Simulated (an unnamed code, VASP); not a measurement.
## Two plane-wave programs on LaO2F2

```
CELL_PARAMETERS angstrom
-1.95503 1.95503 4.70686
1.95503 -1.95503 4.70686
1.95503 1.95503 -4.70686
ATOMIC_POSITIONS crystal
La 0.00000 0.00000 0.00000
O 0.25000 0.75000 0.50000
O 0.75000 0.25000 0.50000
F 0.62776 0.62776 0.00000
F 0.37224 0.37224 0.00000
```

Change from the starting cell: species swapped into the YSi2Ni2 type (I4/mmm, No. 139).

Alike in both runs: task relaxation of cell and atoms; functional PBE; k mesh 6 × 6 × 6; occupations gaussian, width 0.1 eV; no spin polarisation.

|  | VASP | unnamed code |
| --- | --- | --- |
| version | VASP 6.6.1 | unnamed code |
| potentials or method | VASP PAW PBE potentials, release 64 (La, O, F) | scalar-relativistic, plane waves, PAW |
| plane-wave cutoff (eV) | 600 | 420 |
| valence electrons in the cell | 37 | 37 |

```tsv
	VASP	unnamed code	unnamed code less VASP
gap on the k mesh at the Fermi level, each at its own relaxed structure (eV)	none	none	-
relaxed volume (Å³/atom)	13.37	13.46	+0.089
relaxed length of the cell vector where the two differ most in proportion (Å)	4.645	4.651	+0.0056
```

A gap of «none» marks a metal or a gap that the smearing closes.

The k mesh is coarse, so the values compare programs but aren't converged. Spin-orbit coupling is off throughout.

Time and hardware:

|  | VASP | unnamed code |
| --- | --- | --- |
| wall time | not given | 75 s |
| run on | 1 core | 1 thread |
| processor | Intel Xeon 6975P-C (Granite Rapids) | AMD EPYC 7R43 (Zen 3) |
| launch command | `mpirun -np 1 vasp_std > vasp.out` | `dft run input.yaml --threads 1 --pin off --max-ram 2560MiB --backend cpu --events-out ev --progress --plain --runs-dir out` |

Each time is that of a single run on a host shared with other jobs, which can slow it. The unnamed code's time covers its whole relaxation, of 20 steps. The unnamed code was a development build. These times show the scale of the cost.
